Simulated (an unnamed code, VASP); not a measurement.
One calculation of SnSe, two programs

```xyz
2
Lattice="0.0000 3.0104 3.0104 3.0104 0.0000 3.0104 3.0104 3.0104 0.0000" Properties=species:S:1:pos:R:3 pbc="T T T"
Sn    0.0000    0.0000    0.0000
Se    3.0104    3.0104    3.0104
```

Alike in both runs: task relaxation of cell and atoms; functional LDA; k mesh 6 × 6 × 6; occupations gaussian, width 0.02 eV; no spin polarisation.

```csv
,VASP,unnamed code
version,VASP 6.6.1,unnamed code
potentials or method,"VASP PAW LDA potentials, release 64 (Sn_d, Se)","scalar-relativistic, plane waves, PAW"
plane-wave cutoff (eV),500,420
valence electrons in the cell,20,30
```

VASP gave:

```
gap on the k mesh at the Fermi level, each at its own relaxed structure (eV)  : 0.93
relaxed volume (Å³/atom)                                                      : 25.47
relaxed length of the cell vector where the two differ most in proportion (Å) : 4.161
```

Estimate the unnamed code's values.

gap on the k mesh at the Fermi level, each at its own relaxed structure (eV): 0.92; relaxed volume (Å³/atom): 25.43; relaxed length of the cell vector where the two differ most in proportion (Å): 4.158.

The unnamed code warns that its potentials were made for another functional, while VASP's fit it. LDA's correlation is that of Perdew and Zunger in VASP and of Perdew and Wang (1992) in the unnamed code. VASP's potentials hold 20 valence electrons a cell and the unnamed code's 30, so a difference there can come from the potentials and not from the codes.

Time and hardware:

|  | VASP | unnamed code |
| --- | --- | --- |
| wall time | not given | 3.3 s |
| run on | 1 core | 2 threads |
| processor | Intel Xeon 8259CL | Intel Xeon at 2.3 GHz |
| launch command | `mpirun -np 1 vasp_std > vasp.out` | `dft run input.yaml --threads 2 --pin off --max-ram 6144MiB --backend cpu --events-out ev --progress --plain --runs-dir out` |

Each run was timed once on a shared host, so it is rough. The unnamed code's time covers its whole relaxation, of 5 steps. The unnamed code was a development build. These times show the scale of the cost.
